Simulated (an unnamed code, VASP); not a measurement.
## ZnCd3Se2S2 in VASP and in the unnamed code

Contents of INCAR:

```
SYSTEM = ZnCd3Se2S2
  ALGO = Normal
  EDIFF = 1E-6
  EDIFFG = -0.01
  ENCUT = 600
  GGA = PE
  IBRION = 2
  ISIF = 3
  ISMEAR = 0
  LASPH = .True.
  LCHARG = .False.
  LREAL = Auto
  LUSENCCL = .False.
  LWAVE = .False.
  NELM = 100
  NSW = 100
  PREC = Accurate
  SIGMA = 0.02
```

The input KPOINTS:

```
k-points
0
Gamma
  4 4 4
  0 0 0
```

File POSCAR:

```
ZnCd3Se2S2
1.0
    8.4440172412      0.0000000000      0.0000000000
    0.0000000000      7.2662741904      0.0000000000
    0.0000000000      0.0000000000      6.8296249263
Zn Cd Se S
2 6 4 4
Direct
    0.5000000000      0.1606673348      0.5062441186
    0.0000000000      0.8393326652      0.0062441186
    0.2510019844      0.6785769664      0.4914100579
    0.7489980156      0.6785769664      0.4914100579
    0.0000000000      0.1517888447      0.5068927728
    0.5000000000      0.8482111553      0.0068927728
    0.2489980156      0.3214230336      0.9914100579
    0.7510019844      0.3214230336      0.9914100579
    0.7384351288      0.3241335538      0.3835578891
    0.2615648712      0.3241335538      0.3835578891
    0.2384351288      0.6758664462      0.8835578891
    0.7615648712      0.6758664462      0.8835578891
    0.0000000000      0.8302355505      0.3530020217
    0.5000000000      0.8561468351      0.3839251929
    0.5000000000      0.1697644495      0.8530020217
    0.0000000000      0.1438531649      0.8839251929
```

Input for the unnamed code:

```yaml
crystal:
  lattice:
    - [8.4440172412, 0.0, 0.0]
    - [0.0, 7.2662741904, 0.0]
    - [0.0, 0.0, 6.8296249263]
  atoms:
    - { symbol: Zn, position: [0.5, 0.1606673348, 0.5062441186] }
    - { symbol: Zn, position: [0.0, 0.8393326652, 0.0062441186] }
    - { symbol: Cd, position: [0.2510019844, 0.6785769664, 0.4914100579] }
    - { symbol: Cd, position: [0.7489980156, 0.6785769664, 0.4914100579] }
    - { symbol: Cd, position: [0.0, 0.1517888447, 0.5068927728] }
    - { symbol: Cd, position: [0.5, 0.8482111553, 0.0068927728] }
    - { symbol: Cd, position: [0.2489980156, 0.3214230336, 0.9914100579] }
    - { symbol: Cd, position: [0.7510019844, 0.3214230336, 0.9914100579] }
    - { symbol: Se, position: [0.7384351288, 0.3241335538, 0.3835578891] }
    - { symbol: Se, position: [0.2615648712, 0.3241335538, 0.3835578891] }
    - { symbol: Se, position: [0.2384351288, 0.6758664462, 0.8835578891] }
    - { symbol: Se, position: [0.7615648712, 0.6758664462, 0.8835578891] }
    - { symbol: S, position: [0.0, 0.8302355505, 0.3530020217] }
    - { symbol: S, position: [0.5, 0.8561468351, 0.3839251929] }
    - { symbol: S, position: [0.5, 0.1697644495, 0.8530020217] }
    - { symbol: S, position: [0.0, 0.1438531649, 0.8839251929] }
basis:
  ecutwfc: 420
kpoints:
  mp_grid: { grid: [4, 4, 4] }
hamiltonian:
  xc: pbe
scf:
  occupations: { method: gaussian, width: 0.02 }
output:
  forces: true
  stress: true
  eigenvalues: true
relax:
  adjacent_minimum: "off"
  f_tol: 0.01
  max_steps: 80
  cell: { stress_tol: 0.05 }
```

Alike in both runs: task relaxation of cell and atoms; functional PBE; k mesh 4 × 4 × 4; occupations gaussian, width 0.02 eV; no spin polarisation.

|  | VASP | unnamed code |
| --- | --- | --- |
| version | VASP 6.6.1 | unnamed code |
| potentials or method | VASP PAW PBE potentials, release 64 (Zn, Cd, Se, S) | scalar-relativistic, plane waves, PAW |
| plane-wave cutoff (eV) | 600 | 420 |
| valence electrons in the cell | 144 | 232 |

|  | VASP | unnamed code | unnamed code less VASP |
| --- | --- | --- | --- |
| gap on the k mesh at the Fermi level, each at its own relaxed structure (eV) | 0.92 | 0.93 | +0.013 |
| relaxed volume (Å³/atom) | 26.31 | 26.19 | -0.111 |
| relaxed length of the cell vector where the two differ most in proportion (Å) | 6.855 | 6.842 | -0.0121 |

VASP's potentials hold 144 valence electrons a cell and the unnamed code's 232, so a difference there can come from the potentials and not from the codes.

Cost of the runs:

|  | VASP | unnamed code |
| --- | --- | --- |
| wall time | not given | 6.1 min |
| run on | 1 MPI rank | 1 thread |
| processor | Intel Xeon Platinum 8481C (Sapphire Rapids) | Intel Xeon 6975P-C (Granite Rapids) |
| GPUs | 1 NVIDIA H100 GPU | none |
| launch command | `mpirun -np 1 vasp_std > vasp.out` | `dft run input.yaml --threads 1 --pin off --max-ram 2560MiB --backend cpu --events-out ev --progress --plain --runs-dir out` |

Each run was timed once on a host shared with other jobs, which can slow it. The unnamed code's time covers its whole relaxation, of 5 steps. The unnamed code was a development build.
